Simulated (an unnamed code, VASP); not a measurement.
# InSe in VASP and in the unnamed code

The input INCAR:

```
SYSTEM = InSe
  ALGO = Normal
  EDIFF = 1E-6
  ENCUT = 520
  GGA = PE
  ISIF = 2
  ISMEAR = 0
  LASPH = .TRUE.
  LCHARG = .FALSE.
  LREAL = .FALSE.
  LWAVE = .FALSE.
  NBANDS = 27
  NELM = 80
  PREC = Accurate
  SIGMA = 0.05
```

The input KPOINTS:

```
k-points
0
G
  8 8 6
  0 0 0
```

POSCAR

```
InSe
1.0
    5.7418854575     -2.0623790766     -0.1306417848
    5.7418854575      2.0623790766     -0.1306417848
   -1.6623467844      0.0000000000      5.4603689881
In Se
2 2
Direct
    0.8840372610      0.8840372610      0.0334494710
    0.1159627390      0.1159627390      0.9665505290
    0.6597218305      0.6597218305      0.6985033474
    0.3402781695      0.3402781695      0.3014966526
```

Input for the unnamed code:

```yaml
crystal:
  lattice:
    - [5.7418854575, -2.0623790766, -0.1306417848]
    - [5.7418854575, 2.0623790766, -0.1306417848]
    - [-1.6623467844, 0.0, 5.4603689881]
  atoms:
    - { symbol: In, position: [0.884037261, 0.884037261, 0.033449471] }
    - { symbol: In, position: [0.115962739, 0.115962739, 0.966550529] }
    - { symbol: Se, position: [0.6597218305, 0.6597218305, 0.6985033474] }
    - { symbol: Se, position: [0.3402781695, 0.3402781695, 0.3014966526] }
basis:
  ecutwfc: 420
kpoints:
  mp_grid: { grid: [8, 8, 6] }
hamiltonian:
  xc: pbe
  pseudopotentials: { kind: paw, paw: { folder: soft_1 } }
scf:
  occupations: { method: gaussian, width: 0.05 }
output:
  forces: true
  stress: true
  eigenvalues: true
```

Change from the starting cell: mode 4 frozen in at -0.108 Å and mode 10 at +0.000 Å (largest displacements).

Alike in both runs: task single point; functional PBE; k mesh 8 × 8 × 6; occupations gaussian, width 0.05 eV; no spin polarisation.

|  | VASP | unnamed code |
| --- | --- | --- |
| version | VASP 6.6.1 | unnamed code |
| potentials or method | VASP PAW PBE potentials, release 64 (In_d, Se) | scalar-relativistic, plane waves, PAW |
| plane-wave cutoff (eV) | 520 | 420 |
| valence electrons in the cell | 38 | 58 |

The unnamed code gave:

```
gap on the k mesh at the Fermi level (eV)                     : 1.11
least direct gap on the mesh (eV)                             : 1.24
pressure (GPa)                                                : 0.3
traceless stress, the component that is largest in VASP (GPa) : 0.30
rms of the force components (eV/Å)                            : 0.077
```

Task: Estimate VASP's values.

Result: gap on the k mesh at the Fermi level (eV): 1.10; least direct gap on the mesh (eV): 1.24; pressure (GPa): 0.4; traceless stress, the component that is largest in VASP (GPa): 0.30; rms of the force components (eV/Å): 0.077.

Atom by atom the forces differ by 0.008 eV/Å (rms over components). With one functional, cell and mesh, what is left measures potentials, basis and numerics. VASP's potentials hold 38 valence electrons a cell and the unnamed code's 58, so a difference there can come from the potentials and not from the codes.

Time and hardware:

- unnamed code: 26 s of wall time on 2 threads of an Arm Neoverse N1, started by `dft run input.yaml --threads 2 --pin off --max-ram 4096MiB --backend cpu --events-out ev --progress --plain --runs-dir out`.

Each run was timed once on a shared host, so it is rough. A run may also have computed things that aren't shown. The unnamed code was a development build. These times show the scale of the cost.
